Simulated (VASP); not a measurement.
# Ti6N5 in VASP: single point with PBE

Aim: the single point of Ti6N5 with PBE.

All numbers are computed with VASP 6.6.1; they aren't measurements. Logs are shortened: lines on timing, memory, paths and dates and some standing lists are left out, and cuts for length are marked.

## Step 1: The cell of the first run

The cell holds a slab with vacuum, 11 atoms: a = 3.003 Å, b = 3.003 Å, c = 33.631 Å, α = 90.00°, β = 90.00°, γ = 120.00°.

## Step 2: Single point, PBE

File INCAR:

```
ALGO = Normal
DIPOL = 0.5 0.5 0.358
EDIFF = 1E-6
ENCUT = 520
GGA = PE
GGA_COMPAT = False
IDIPOL = 3
ISIF = 2
ISMEAR = 1
LASPH = True
LCHARG = False
LDIPOL = True
LREAL = False
LWAVE = False
NBANDS = 60
NELM = 120
NELMDL = -8
PREC = Accurate
SIGMA = 0.1
```

File KPOINTS:

```
k-points
0
Gamma
  15 15 1
```

File POSCAR:

```
Ti6N5
1.0
    3.0028735933      0.0000000291      0.0000000000
   -1.5014368219      2.6005648016      0.0000000000
    0.0000000000      0.0000000000     33.6306503904
Ti N
6 5
Direct
    0.0000000000      0.0000000000      0.1784086817
    0.6666666667      0.3333333333      0.2477411378
    0.3333333333      0.6666666667      0.3220665833
    0.0000000000      0.0000000000      0.3938885591
    0.6666666667      0.3333333333      0.4679700946
    0.3333333333      0.6666666667      0.5372843368
    0.3333333333      0.6666666667      0.2110909072
    0.0000000000      0.0000000000      0.2850021443
    0.6666666667      0.3333333333      0.3579267044
    0.3333333333      0.6666666667      0.4309371369
    0.0000000000      0.0000000000      0.5051600227
```

Potentials or basis: VASP PAW PBE potentials, release 64 (Ti_sv, N).

The run is started by

```
cat potpaw_PBE.64/Ti_sv/POTCAR potpaw_PBE.64/N/POTCAR > POTCAR
mpirun -np 1 vasp_std > vasp.out
```

OUTCAR:

```text
EDIFF = 1E-6
   ENCUT = 520
   GGA = PE
   ISIF = 2
   ISMEAR = 1
   LASPH = True
   LREAL = False
   NELM = 120
   NELMDL = -8
   PREC = Accurate

 ion  position               nearest neighbor table
   1  0.000  0.000  0.178-   7 2.05   7 2.05   7 2.05   2 2.91   2 2.91   2 2.91
   2  0.667  0.333  0.248-   7 2.13   7 2.13   7 2.13   8 2.14   8 2.14   8 2.14   1 2.91   1 2.91
                             1 2.91
   3  0.333  0.667  0.322-   9 2.11   9 2.11   9 2.11   8 2.14   8 2.14   8 2.14
   4  0.000  0.000  0.394-   9 2.11   9 2.11   9 2.11  10 2.13  10 2.13  10 2.13
   5  0.667  0.333  0.468-  10 2.13  10 2.13  10 2.13  11 2.14  11 2.14  11 2.14   6 2.91   6 2.91
                             6 2.91
   6  0.333  0.667  0.537-  11 2.04  11 2.04  11 2.04   5 2.91   5 2.91   5 2.91
   7  0.333  0.667  0.211-   1 2.05   1 2.05   1 2.05   2 2.13   2 2.13   2 2.13
   8  0.000  0.000  0.285-   3 2.14   3 2.14   3 2.14   2 2.14   2 2.14   2 2.14
   9  0.667  0.333  0.358-   3 2.11   3 2.11   3 2.11   4 2.11   4 2.11   4 2.11
  10  0.333  0.667  0.431-   5 2.13   5 2.13   5 2.13   4 2.13   4 2.13   4 2.13
  11  0.000  0.000  0.505-   6 2.04   6 2.04   6 2.04   5 2.14   5 2.14   5 2.14

  LATTYP: Found a hexagonal cell.
 ALAT       =     3.0028735933
 C/A-ratio  =    11.1994892044

  Lattice vectors:

 A1 = (   3.0028735933,   0.0000000291,   0.0000000000)
 A2 = (  -1.5014368219,   2.6005648016,   0.0000000000)
 A3 = (   0.0000000000,   0.0000000000,  33.6306503904)

Analysis of symmetry for initial positions (statically):
=====================================================================
 Subroutine PRICEL returns:
 Original cell was already a primitive cell.

 Routine SETGRP: Setting up the symmetry group for a
 hexagonal supercell.

 Subroutine GETGRP returns: Found  6 space group operations
 (whereof  6 operations were pure point group operations)
 out of a pool of 24 trial point group operations.

The static configuration has the point symmetry C_3v.

Analysis of symmetry for dynamics (positions and initial velocities):
=====================================================================
 Subroutine PRICEL returns:
 Original cell was already a primitive cell.

 Routine SETGRP: Setting up the symmetry group for a
 hexagonal supercell.

 Subroutine GETGRP returns: Found  6 space group operations
 (whereof  6 operations were pure point group operations)
 out of a pool of 24 trial point group operations.

The dynamic configuration has the point symmetry C_3v.

 Subroutine INISYM returns: Found  6 space group operations
 (whereof  6 operations are pure point group operations),
 and found     1 'primitive' translations

----------------------------------------------------------------------------------------

                                     Primitive cell

  volume of cell :     262.6274

  direct lattice vectors                    reciprocal lattice vectors
     3.002873593  0.000000029  0.000000000     0.333014349  0.192265928  0.000000000
    -1.501436822  2.600564802  0.000000000    -0.000000004  0.384531850  0.000000000
     0.000000000  0.000000000 33.630650390     0.000000000  0.000000000  0.029734780

  length of vectors
     3.002873593  3.002873593 33.630650390     0.384531850  0.384531850  0.029734780

  position of ions in fractional coordinates (direct lattice)
     0.000000000  0.000000000  0.178408682
     0.666666667  0.333333333  0.247741138
     0.333333333  0.666666667  0.322066583
     0.000000000  0.000000000  0.393888559
     0.666666667  0.333333333  0.467970095
     0.333333333  0.666666667  0.537284337
     0.333333333  0.666666667  0.211090907
     0.000000000  0.000000000  0.285002144
     0.666666667  0.333333333  0.357926704
     0.333333333  0.666666667  0.430937137
     0.000000000  0.000000000  0.505160023

  ion indices of the primitive-cell ions
   primitive index   ion index
                 1           1
                 2           2
                 3           3
                 4           4
                 5           5
                 6           6
                 7           7
                 8           8
                 9           9
                10          10
                11          11

----------------------------------------------------------------------------------------

 KPOINTS: k-points

Automatic generation of k-mesh.
 Grid dimensions read from file:
 generate k-points for:   15   15    1

 Generating k-lattice:

  Cartesian coordinates                     Fractional coordinates (reciprocal lattice)
     0.022200957  0.012817729  0.000000000     0.066666667  0.000000000  0.000000000
    -0.000000000  0.025635457  0.000000000     0.000000000  0.066666667  0.000000000
     0.000000000  0.000000000  0.029734780     0.000000000  0.000000000  1.000000000

  Length of vectors
     0.025635457  0.025635457  0.029734780

  Shift w.r.t. Gamma in fractional coordinates (k-lattice)
     0.000000000  0.000000000  0.000000000

 Subroutine IBZKPT returns following result:
 ===========================================

 Found     27 irreducible k-points:

 Following reciprocal coordinates:
            Coordinates               Weight
  0.000000  0.000000  0.000000      1.000000
  0.066667 -0.000000  0.000000      6.000000
  0.133333  0.000000  0.000000      6.000000
  0.200000 -0.000000  0.000000      6.000000
  0.266667  0.000000  0.000000      6.000000
  0.333333 -0.000000  0.000000      6.000000
[... 16 lines left out ...]
  0.333333  0.200000  0.000000     12.000000
  0.400000  0.200000  0.000000      6.000000
 [... further k-points ...]
   k-points           NKPTS =     27   k-points in BZ     NKDIM =     27   number of bands    NBANDS=     60
   number of dos      NEDOS =    301   number of ions     NIONS =     11
   total plane-waves  NPLWV = 144000
   dimension x,y,z NGX =    24 NGY =   24 NGZ =  250
   dimension x,y,z NGXF=    48 NGYF=   48 NGZF=  500
   ions per type =               6   5
   NGX,Y,Z   is equivalent  to a cutoff of  13.29, 13.29, 12.36 a.u.
   NGXF,Y,Z  is equivalent  to a cutoff of  26.57, 26.57, 24.72 a.u.
 SYSTEM =  unknown system
   PREC   = accura    normal or accurate (medium, high low for compatibility)
   ISTART =      0    job   : 0-new  1-cont  2-samecut
   ICHARG =      2    charge: 1-file 2-atom 10-const
   ISPIN  =      1    spin polarized calculation?
   LNONCOLLINEAR =      F non collinear calculations
   LSORBIT =      F    spin-orbit coupling
   LASPH  =      T    aspherical Exc in radial PAW
   ENCUT  =  520.0 eV  38.22 Ry    6.18 a.u.   5.58  5.58 62.53*2*pi/ulx,y,z
   NELM   =    120;   NELMIN=  2; NELMDL= -8     # of ELM steps
   EDIFF  = 0.1E-05   stopping-criterion for ELM
   LREAL  =      F    real-space projection
   EDIFFG = 0.1E-04   stopping-criterion for IOM
   NSW    =      0    number of steps for IOM
   IBRION =     -1    ionic relax: 0-MD 1-quasi-New 2-CG
   NFREE  =      0    steps in history (QN), initial steepest desc. (CG)
   ISIF   =      2    stress and relaxation
   ISYM   =      2    0-nonsym 1-usesym 2-fastsym
   POTIM  = 0.5000    time-step for ionic-motion
   TEBEG  =    0.0;   TEEND  =   0.0 temperature during run
   PSTRESS=    0.0 pullay stress
   NELECT =      97.0000    total number of electrons
   NUPDOWN=      -1.0000    fix difference up-down
   EMIN   =  10.00;   EMAX   =-10.00  energy-range for DOS
   EFERMI =   0.00;   METHOD = LEGACY
   ISMEAR =     1;   SIGMA  =   0.10  broadening in eV -4-tet -1-fermi 0-gaus
   EFERMI_NEDOS =   21; number of points for ismear=-14 and -15
   IALGO  =     38    algorithm
   IMIX   =      4    mixing-type and parameters
     AMIX     =   0.40;   BMIX     =  1.00
     AMIX_MAG =   1.60;   BMIX_MAG =  1.00
  volume/ion in A,a.u.               =      23.88       161.12
  Fermi-wavevector in a.u.,A,eV,Ry     =   1.174588  2.219649 18.771360  1.379656
  Thomas-Fermi vector in A             =   2.310982
   LORBIT       =      0    0 simple, 1 ext, 2 COOP (PROOUT), +10 PAW based schemes
   GGA     = PE    functional components
   LHFCALC =     F    Hartree Fock is set to
   AEXX    =    0.0000 exact exchange contribution
   IVDW    =     0    specifies the selected vdW correction
   LEPSILON=     F    determine dielectric tensor
   LRPA    =     F    only Hartree local field effects (RPA)
 non-spin polarized calculation
 Methfessel and Paxton  Order N= 1 SIGMA  =   0.10
  energy-cutoff  :      520.00
  volume of cell :      262.63
 maximum number of plane-waves:      7169
 NGX is ok and might be reduce to    24
   NGX = 11   NGY = 11   NGZ =125

 dipolmoment           0.000000      0.000000     -0.000038 electrons x Angstroem

 number of electron      97.0000026 magnetization

 dipolmoment           0.000000      0.000000      0.000278 electrons x Angstroem

 Free energy of the ion-electron system (eV)
  ---------------------------------------------------
  ext. energy  EPLUGINS =         0.00000000
  ---------------------------------------------------
  free energy    TOTEN  =      -104.34380731 eV

  energy without entropy =     -104.34558549  energy(sigma->0) =     -104.34440004

 E-fermi :   2.1141     XC(G=0):  -6.1224

 val. band max:        2.0896271306   @ k =   0.3333   0.2667   0.0000
 cond. band min:       2.1325920785   @ k =   0.2667   0.2000   0.0000
 fundamental gap:      0.0429649480
 Fermi energy:         2.1140675275

 k-point     1 :       0.0000    0.0000    0.0000
  band No.  band energies     occupation
      1     -55.7544      2.00000
      2     -55.7011      2.00000
      3     -55.4987      2.00000
      4     -55.4827      2.00000
      5     -55.0593      2.00000
      6     -55.0531      2.00000
[... 1501 lines left out ...]
     59       4.2837      0.00000
     60       4.3437      0.00000

 [... further k-points ...]

------------------------ aborting loop because EDIFF is reached ----------------------------------------

 vacuum level on the upper side and lower side of the slab       (xc-potential included)        -0.002        -0.008

  FORCE on cell =-STRESS in cart. coord.  units (eV):
  Direction    XX          YY          ZZ          XY          YZ          ZX
  --------------------------------------------------------------------------------------
  -------------------------------------------------------------------------------------
  Total       -0.6839483     -0.6839483      0.3879565      0.0000000      0.0000000     -0.0000000
  in kB       -4.1724763     -4.1724763      2.3667567      0.0000000      0.0000000     -0.0000000
  external PRESSURE =      -1.9927320 kB  Pullay stress =       0.0000000 kB

 VOLUME and BASIS-vectors are now :
 -----------------------------------------------------------------------------
  energy-cutoff  :      520.00
  volume of cell :      262.63
      direct lattice vectors                 reciprocal lattice vectors
     3.002873593  0.000000029  0.000000000     0.333014349  0.192265928  0.000000000
    -1.501436822  2.600564802  0.000000000    -0.000000004  0.384531850  0.000000000
     0.000000000  0.000000000 33.630650390     0.000000000  0.000000000  0.029734780

 POSITION                                       TOTAL-FORCE (eV/Angst)
 -----------------------------------------------------------------------------------
      0.00000      0.00000      6.00000        -0.000000      0.000000     -0.060830
      1.50144      0.86685      8.33170        -0.000000      0.000000     -0.004837
     -0.00000      1.73371     10.83131         0.000000     -0.000000      0.028379
      0.00000      0.00000     13.24673         0.000000      0.000000     -0.061757
      1.50144      0.86685     15.73814         0.000000     -0.000000      0.118245
     -0.00000      1.73371     18.06922        -0.000000     -0.000000      0.182539
     -0.00000      1.73371      7.09912         0.000000     -0.000000      0.035991
      0.00000      0.00000      9.58481        -0.000000      0.000000     -0.012301
      1.50144      0.86685     12.03731         0.000000      0.000000      0.025434
     -0.00000      1.73371     14.49270         0.000000      0.000000     -0.023691
      0.00000      0.00000     16.98886         0.000000      0.000000     -0.227171
 -----------------------------------------------------------------------------------
    total drift:                                0.000000     -0.000000      0.000764

  FREE ENERGIE OF THE ION-ELECTRON SYSTEM (eV)
  ---------------------------------------------------
  free  energy   TOTEN  =      -104.3438073145 eV

  energy  without entropy=     -104.3455854856  energy(sigma->0) =     -104.34440004

 vacuum level on the upper side and lower side of the slab         6.758         6.752
```

Wall time 42 min (1 thread of Oxide Virtual Turin-like, shared host); peak memory 0.53 GiB.

What came out:

```
Free energy            : -104.3438 eV
Largest force          : 0.227 eV/Å
Band gap on the k mesh : zero (an odd number of electrons rules out a gap without spin polarisation)
```

Forces on the atoms (eV/Å):
```
Ti   0.000  0.000 -0.061
Ti   0.000  0.000 -0.005
Ti   0.000  0.000  0.028
Ti   0.000  0.000 -0.062
Ti   0.000  0.000  0.118
Ti   0.000  0.000  0.183
N    0.000  0.000  0.036
N    0.000  0.000 -0.012
N    0.000  0.000  0.025
N    0.000  0.000 -0.024
N    0.000  0.000 -0.227
```

Levels at points of the mesh, in eV from the Fermi level:
| k point | band 47 | band 48 | band 49 | band 50 | band 51 | band 52 |
| --- | --- | --- | --- | --- | --- | --- |
| (0.00, 0.00, 0.00) | -0.43 | -0.43 | -0.33 | 0.03 | 0.03 | 0.13 |

Caveat: an odd number of electrons without spin polarisation forces a metal; a magnetic or distorted state may lie lower.

The gap in the log of VASP goes by the Fermi energy; the results here count the filled bands.